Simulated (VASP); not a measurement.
The system is RuIF, a slab with vacuum.

```
CELL_PARAMETERS angstrom
3.63677 0.00000 0.00000
-1.81839 3.14954 0.00000
0.00000 0.00000 30.00730
ATOMIC_POSITIONS crystal
Ru 0.33333 0.66667 0.30020
F 0.66667 0.33333 0.34445
I 0.66667 0.33333 0.25513
```

Base run:

| Quantity | Value |
| --- | --- |
| Program | VASP 6.6.1 |
| Functional | r2SCAN |
| Potentials or basis | VASP PAW PBE potentials, release 64 (Ru_pv, F, I) |
| Cutoff | 520 eV |
| k mesh | 12 × 12 × 1 |
| Occupations | gaussian, width 0.01 eV |
| Spin | no spin polarisation |

Its results: band gap on the k mesh 1.10 eV (least direct gap 1.20 eV); largest force 0.040 eV/Å.

The run is repeated on the same cell with these changes: functional from r2SCAN to PBE; further incar settings from ALGO = Normal; EDIFF = 1e-07; NBANDS = 21 to ALGO = Normal; EDIFF = 1e-06; NBANDS = 21. What comes out?

Band gap on the k mesh 0.83 eV (least direct gap 0.93 eV); largest force 0.190 eV/Å.

Caveats: spin-orbit coupling is left out, which moves the levels of the heavy elements; the PAW data sets were made with another functional, which shifts forces and pressure a little (at least some runs).

A k mesh can miss the band edges.

Wall time of the runs with 3 atoms in the input: PBE single point, 2.9 min; r2SCAN single point, 12 min. They ran on one MPI rank of Intel Xeon 6975P-C (Granite Rapids). Launch command: `mpirun -np 1 vasp_std > vasp.out`. The times give a sense of scale, and aren't a controlled comparison. The hosts were shared with other jobs.
